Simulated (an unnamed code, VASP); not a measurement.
## Te2Mo in VASP and in the unnamed code

```
CELL_PARAMETERS angstrom
3.56136 0.00000 0.00000
-1.78068 3.08423 0.00000
0.00000 0.00000 31.53418
ATOMIC_POSITIONS crystal
Mo 0.33333 0.66667 0.28540
Te 0.66667 0.33333 0.34214
Te 0.66667 0.33333 0.22867
```

Alike in both runs: task single point; functional HSE06; k mesh 6 × 6 × 1; occupations methfessel-paxton of order 1, width 0.05 eV; no spin polarisation.

|  | VASP | unnamed code |
| --- | --- | --- |
| version | VASP 6.6.1 | unnamed code |
| potentials or method | VASP PAW PBE potentials, release 64 (Mo_sv, Te) | plane waves |
| plane-wave cutoff (eV) | 520 | 420 |
| valence electrons in the cell | 26 | 46 |

VASP gave:

* gap on the k mesh at the Fermi level (eV): 1.45
* rms of the force components (eV/Å): 0.144

Question: What did the unnamed code give for the same quantities?

Answer: gap on the k mesh at the Fermi level (eV): 1.45; rms of the force components (eV/Å): 0.134.

Atom by atom the forces differ by 0.010 eV/Å (rms over components). VASP's potentials hold 26 valence electrons a cell and the unnamed code's 46, so a difference there can come from the potentials and not from the codes. The unnamed code's warnings: stress exchange threshold loose, stress scf threshold loose.

Spin-orbit coupling is off throughout.

Time and hardware:

- unnamed code: 124 s of wall time on 4 threads of an Arm Neoverse N1, started by `dft run input.yaml --threads 4 --pin off --max-ram 4608MiB --backend cpu --events-out ev --progress --plain --runs-dir out`.

Each run was timed once on a shared host, so it is rough. A run may also have computed things that aren't shown. The unnamed code was a development build.
